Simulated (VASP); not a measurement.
# AlN in VASP: further runs, part 2 of 2

VASP 6.6.1. Earlier steps stand in the parts before.

**3. Single point, PBE+D3(BJ) (layers slid over each other)**

File INCAR:

```
SYSTEM = AlN
PREC     = Accurate       ! precision mode
ENCUT    = 520            ! plane-wave cutoff, eV
EDIFF    = 1E-6           ! SCF threshold, eV
ISMEAR   = 0              ! smearing method
SIGMA    = 0.05           ! smearing width, eV
LREAL    = .False.        ! projectors in reciprocal space
LASPH    = .True.         ! aspherical terms in the spheres
NELM     = 120            ! most SCF steps
ALGO     = Normal         ! electronic algorithm
ISIF     = 2              ! what is computed and relaxed
LWAVE    = .False.        ! write WAVECAR
LCHARG   = .False.        ! write CHGCAR
LDIPOL   = .True.       
IDIPOL   = 3            
DIPOL    = 0.5 0.5 0.380
GGA      = PE             ! functional
IVDW     = 12             ! dispersion correction
NBANDS   = 16             ! bands
GGA_COMPAT= .False.      
NELMDL   = -8
```

File KPOINTS:

```
regular mesh
0
Gamma
  9 9 1
  0 0 0
```

File POSCAR:

```
AlN
1.0
    3.1210849907      0.0000000000      0.0000000000
   -1.5605424954      2.7029388893      0.0000000000
    0.0000000000      0.0000000000     17.5000000000
Al N
2 2
Direct
    0.3333333333      0.6666666667      0.2571428571
    0.4444444444      0.5555555556      0.5028571429
    0.6666666667      0.3333333333      0.2571428571
    0.1111111111      0.8888888889      0.5028571429
```

Potentials or basis: VASP PAW PBE potentials, release 64 (Al, N).

Command:

```sh
> cat potpaw_PBE.64/Al/POTCAR potpaw_PBE.64/N/POTCAR > POTCAR
> mpirun -np 1 vasp_std > vasp.out
```

OUTCAR:

```text
SYSTEM = AlN
   PREC = Accurate
   ENCUT = 520
   EDIFF = 1E-6
   ISMEAR = 0
   LREAL = .False.
   LASPH = .True.
   NELM = 120
   ISIF = 2
   GGA = PE
   IVDW = 12
   NELMDL = -8
 IVDW          = 12

 ion  position               nearest neighbor table
   1  0.333  0.667  0.257-   3 1.80   3 1.80   3 1.80
   2  0.444  0.556  0.503-   4 1.80   4 1.80   4 1.80
   3  0.667  0.333  0.257-   1 1.80   1 1.80   1 1.80
   4  0.111  0.889  0.503-   2 1.80   2 1.80   2 1.80

  LATTYP: Found a hexagonal cell.
 ALAT       =     3.1210849907
 C/A-ratio  =     5.6070244970

  Lattice vectors:

 A1 = (   3.1210849907,   0.0000000000,   0.0000000000)
 A2 = (  -1.5605424954,   2.7029388893,   0.0000000000)
 A3 = (   0.0000000000,   0.0000000000,  17.5000000000)

Analysis of symmetry for initial positions (statically):
=====================================================================
 Subroutine PRICEL returns:
 Original cell was already a primitive cell.

 Routine SETGRP: Setting up the symmetry group for a
 hexagonal supercell.

 Subroutine GETGRP returns: Found  4 space group operations
 (whereof  2 operations were pure point group operations)
 out of a pool of 24 trial point group operations.

The static configuration has the point symmetry C_1h.
 The point group associated with its full space group is C_2h.

Analysis of symmetry for dynamics (positions and initial velocities):
=====================================================================
 Subroutine PRICEL returns:
 Original cell was already a primitive cell.

 Routine SETGRP: Setting up the symmetry group for a
 hexagonal supercell.

 Subroutine GETGRP returns: Found  4 space group operations
 (whereof  2 operations were pure point group operations)
 out of a pool of 24 trial point group operations.

The dynamic configuration has the point symmetry C_1h.
 The point group associated with its full space group is C_2h.

 Subroutine INISYM returns: Found  4 space group operations
[... 128 lines left out ...]
   IVDW    =    12    specifies the selected vdW correction
   LEPSILON=     F    determine dielectric tensor
   LRPA    =     F    only Hartree local field effects (RPA)
 non-spin polarized calculation
 Gauss-broadening in eV      SIGMA  =   0.05
  energy-cutoff  :      520.00
  volume of cell :      147.63
 maximum number of plane-waves:      4006
   NGX = 11   NGY = 11   NGZ = 65

 dipolmoment           0.000000      0.000000      0.000110 electrons x Angstroem

 number of electron      16.0000000 magnetization

 dipolmoment           0.000000      0.000000     -0.000000 electrons x Angstroem

 Free energy of the ion-electron system (eV)
  ---------------------------------------------------
  ext. energy  EPLUGINS =         0.00000000
  ---------------------------------------------------
  free energy    TOTEN  =       -27.74695464 eV

  energy without entropy =      -27.74695464  energy(sigma->0) =      -27.74695464

 E-fermi :  -1.8142     XC(G=0):  -4.3342

 val. band max:       -2.0751280934   @ k =   0.3333   0.3333   0.0000
 cond. band min:       0.4336782624   @ k =   0.0000   0.0000   0.0000
 fundamental gap:      2.5088063558
 Fermi energy:        -1.8141898426

 k-point     1 :       0.0000    0.0000    0.0000
  band No.  band energies     occupation
      1     -15.8118      2.00000
      2     -15.7820      2.00000
      3      -4.6474      2.00000
      4      -4.1000      2.00000
      5      -2.8105      2.00000
      6      -2.8102      2.00000
[... 433 lines left out ...]
      3      -6.4166      2.00000
      4      -6.3593      2.00000
      5      -4.8727      2.00000
      6      -4.8594      2.00000
[... 8 lines left out ...]
     15       6.9564      0.00000
     16       7.3302      0.00000

 [... further k-points ...]

------------------------ aborting loop because EDIFF is reached ----------------------------------------

 vacuum level on the upper side and lower side of the slab       (xc-potential included)        -0.112        -0.112

 Edisp (eV)   -0.46988

 E8    (eV) :    -0.1868

  FORCE on cell =-STRESS in cart. coord.  units (eV):
  Direction    XX          YY          ZZ          XY          YZ          ZX
  --------------------------------------------------------------------------------------
  -------------------------------------------------------------------------------------
  Total      -0.12729    -0.09025    -0.37997     0.03208    -0.03439     0.05956
  in kB      -1.38144    -0.97947    -4.12366     0.34811    -0.37318     0.64636
  external pressure =       -2.16 kB  Pullay stress =        0.00 kB

 VOLUME and BASIS-vectors are now :
 -----------------------------------------------------------------------------
  energy-cutoff  :      520.00
  volume of cell :      147.63
      direct lattice vectors                 reciprocal lattice vectors
     3.121084991  0.000000000  0.000000000     0.320401400  0.184983834  0.000000000
    -1.560542495  2.702938889  0.000000000     0.000000000  0.369967669  0.000000000
     0.000000000  0.000000000 17.500000000     0.000000000  0.000000000  0.057142857

 POSITION                                       TOTAL-FORCE (eV/Angst)
 -----------------------------------------------------------------------------------
     -0.00000      1.80196      4.50000        -0.009814      0.005666      0.081136
      0.52018      1.50163      8.80000         0.009814     -0.005666     -0.081136
      1.56054      0.90098      4.50000        -0.004031      0.002327     -0.000432
     -1.04036      2.40261      8.80000         0.004031     -0.002327      0.000432
 -----------------------------------------------------------------------------------
    total drift:                               -0.000002      0.000001      0.000010

  FREE ENERGIE OF THE ION-ELECTRON SYSTEM (eV)
  ---------------------------------------------------
  free  energy   TOTEN  =       -28.2168322067 eV

  energy  without entropy=      -28.2168322067  energy(sigma->0) =      -28.21683221

 vacuum level on the upper side and lower side of the slab         3.128         3.129
```

Wall time 48 s (1 thread of Intel Xeon (Emerald Rapids), shared host); peak memory 0.29 GiB.

Results:

- Free energy: -28.2168 eV
- Largest force: 0.082 eV/Å
- Band gap on the k mesh: 2.51 eV (least direct gap 3.24 eV)
- Dispersion energy per atom: -0.117 eV

Forces on the atoms (eV/Å):
```
Al  -0.010  0.006  0.081
Al   0.010 -0.006 -0.081
N   -0.004  0.002  0.000
N    0.004 -0.002  0.000
```

Levels at points of the mesh, in eV from the valence-band top:
```csv
k point,band 4,band 5,band 6,band 7,band 8,band 9,band 10,band 11,band 12,band 13
"(0.00, 0.00, 0.00)",-2.02,-0.74,-0.74,-0.73,-0.73,2.51,3.65,4.95,5.87,6.26
```

Caveat: the cell differs from its parent crystal (layers slid over each other).

**4. Single point, PBE+D3(BJ) (layers slid over each other)**

File INCAR:

```
ALGO = Normal
DIPOL = 0.5 0.5 0.391
EDIFF = 1E-6
ENCUT = 520
GGA = PE
GGA_COMPAT = F
IDIPOL = 3
ISIF = 2
ISMEAR = 0
IVDW = 12
LASPH = T
LCHARG = T
LDIPOL = T
LELF = T
LREAL = F
LVACPOTAV = T
LVHAR = T
LWAVE = F
NBANDS = 16
NELM = 120
NELMDL = -8
PREC = Accurate
SIGMA = 0.05
```

File KPOINTS:

```
k-points
0
Gamma
  9 9 1
```

File POSCAR:

```
AlN
1.0
    3.1210849907      0.0000000000      0.0000000000
   -1.5605424954      2.7029388893      0.0000000000
    0.0000000000      0.0000000000     17.5000000000
Al N
2 2
Direct
    0.3333333333      0.6666666667      0.2571428571
    1.2222222222     -0.2222222222      0.5257142857
    0.6666666667      0.3333333333      0.2571428571
    0.8888888889      0.1111111111      0.5257142857
```

Command:

```sh
> cat potpaw_PBE.64/Al/POTCAR potpaw_PBE.64/N/POTCAR > POTCAR
> mpirun -np 1 vasp_std > vasp.out
```

It took 76 s on 1 thread of Intel Xeon 8481C, shared host; peak memory 0.29 GiB.

It converged, with:

```yaml
Free_energy: -28.1870 eV
Largest_force: 0.054 eV/Å
Band_gap_on_the_k_mesh: 2.54 eV (least direct gap 3.27 eV)
Dispersion_energy_per_atom: -0.111 eV
```

Forces on the atoms (eV/Å):
```
Al   0.003 -0.002  0.054
Al  -0.003  0.002 -0.054
N   -0.002  0.001  0.005
N    0.002 -0.001 -0.005
```

Levels at points of the mesh, in eV from the valence-band top:
| k point | band 4 | band 5 | band 6 | band 7 | band 8 | band 9 | band 10 | band 11 | band 12 | band 13 |
| --- | --- | --- | --- | --- | --- | --- | --- | --- | --- | --- |
| (0.00, 0.00, 0.00) | -2.12 | -0.73 | -0.73 | -0.73 | -0.73 | 2.54 | 3.51 | 4.90 | 5.83 | 6.21 |

Caveat: the cell differs from its parent crystal (layers slid over each other).

**5. The runs side by side**

```csv
cell,gap on the mesh (eV),largest force (eV/Å)
"as given, atomic positions A",2.45,0.07
"as given, atomic positions B",2.51,0.08
"as given, atomic positions C",2.54,0.05
```

Alike in all rows: task single point; level PBE+D3(BJ); potentials or basis VASP PAW PBE potentials, release 64 (Al, N); no spin polarisation; k mesh 9 × 9 × 1; cutoff (eV) 520; smearing gaussian 0.05 eV.

Absolute energies hang on the potentials; compare differences alone.
